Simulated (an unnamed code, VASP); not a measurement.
# One calculation of Ir2C3, two programs

The input INCAR:

```
PREC = Accurate ; ENCUT = 600
EDIFF = 1E-6 ; ISMEAR = 0
SIGMA = 0.1 ; LREAL = False
LASPH = True ; NELM = 100
ALGO = Fast ; ISIF = 3
LWAVE = False ; LCHARG = False
GGA = PE ; IBRION = 2
NSW = 90 ; EDIFFG = -0.04
```

The input KPOINTS:

```
regular mesh
0
Gamma
  6 6 6
```

File POSCAR:

```
Ir2C3
1.0
    2.5197014159      1.4547502907      4.5862349620
   -2.5197014159      1.4547502907      4.5862349620
    0.0000000000     -2.9095005815      4.5862349620
Ir C
4 6
Direct
    0.8521800000      0.8521800000      0.8521800000
    0.6478200000      0.6478200000      0.6478200000
    0.1478200000      0.1478200000      0.1478200000
    0.3521800000      0.3521800000      0.3521800000
    0.0562500000      0.4437500000      0.7500000000
    0.7500000000      0.0562500000      0.4437500000
    0.4437500000      0.7500000000      0.0562500000
    0.9437500000      0.5562500000      0.2500000000
    0.2500000000      0.9437500000      0.5562500000
    0.5562500000      0.2500000000      0.9437500000
```

Input for the unnamed code:

```yaml
crystal:
  lattice:
    - [2.5197014159, 1.4547502907, 4.586234962]
    - [-2.5197014159, 1.4547502907, 4.586234962]
    - [0.0, -2.9095005815, 4.586234962]
  atoms:
    - { symbol: Ir, position: [0.85218, 0.85218, 0.85218] }
    - { symbol: Ir, position: [0.64782, 0.64782, 0.64782] }
    - { symbol: Ir, position: [0.14782, 0.14782, 0.14782] }
    - { symbol: Ir, position: [0.35218, 0.35218, 0.35218] }
    - { symbol: C, position: [0.05625, 0.44375, 0.75] }
    - { symbol: C, position: [0.75, 0.05625, 0.44375] }
    - { symbol: C, position: [0.44375, 0.75, 0.05625] }
    - { symbol: C, position: [0.94375, 0.55625, 0.25] }
    - { symbol: C, position: [0.25, 0.94375, 0.55625] }
    - { symbol: C, position: [0.55625, 0.25, 0.94375] }
basis:
  ecutwfc: 420
kpoints:
  mp_grid: { grid: [6, 6, 6] }
hamiltonian:
  xc: pbe
scf:
  occupations: { method: gaussian, width: 0.1 }
  lower_state_search: "off"
output:
  forces: true
  stress: true
  eigenvalues: true
relax:
  adjacent_minimum: "off"
  f_tol: 0.04
  max_steps: 70
  cell: { stress_tol: 0.4 }
```

Alike in both runs: task relaxation of cell and atoms; functional PBE; k mesh 6 × 6 × 6; occupations gaussian, width 0.1 eV; no spin polarisation.

|  | VASP | unnamed code |
| --- | --- | --- |
| version | VASP 6.6.1 | unnamed code |
| potentials or method | VASP PAW PBE potentials, release 64 (Ir, C) | scalar-relativistic, plane waves, PAW |
| plane-wave cutoff (eV) | 600 | 420 |
| valence electrons in the cell | 60 | 92 |

The unnamed code gave:

```
gap on the k mesh at the Fermi level, each at its own relaxed structure (eV)  : none
relaxed volume (Å³/atom)                                                      : 11.11
relaxed length of the cell vector where the two differ most in proportion (Å) : 5.630
```

**Question.** Which values does VASP return?

**Answer.** gap on the k mesh at the Fermi level, each at its own relaxed structure (eV): none; relaxed volume (Å³/atom): 11.17; relaxed length of the cell vector where the two differ most in proportion (Å): 5.640.

A gap of «none» marks a metal or a gap that the smearing closes. VASP's potentials hold 60 valence electrons a cell and the unnamed code's 92, so a difference there can come from the potentials and not from the codes.

Spin-orbit coupling is off throughout.

Time and hardware:

- unnamed code: 124 s of wall time on 1 thread of an Arm Neoverse V1, started by `dft run input.yaml --threads 1 --pin off --max-ram 2560MiB --backend cpu --events-out ev --progress --plain --runs-dir out`.

Each time is that of a single run on a host shared with other jobs, which can slow it. The unnamed code's time covers its whole relaxation, of 9 steps. The unnamed code was a development build. These times show the scale of the cost.
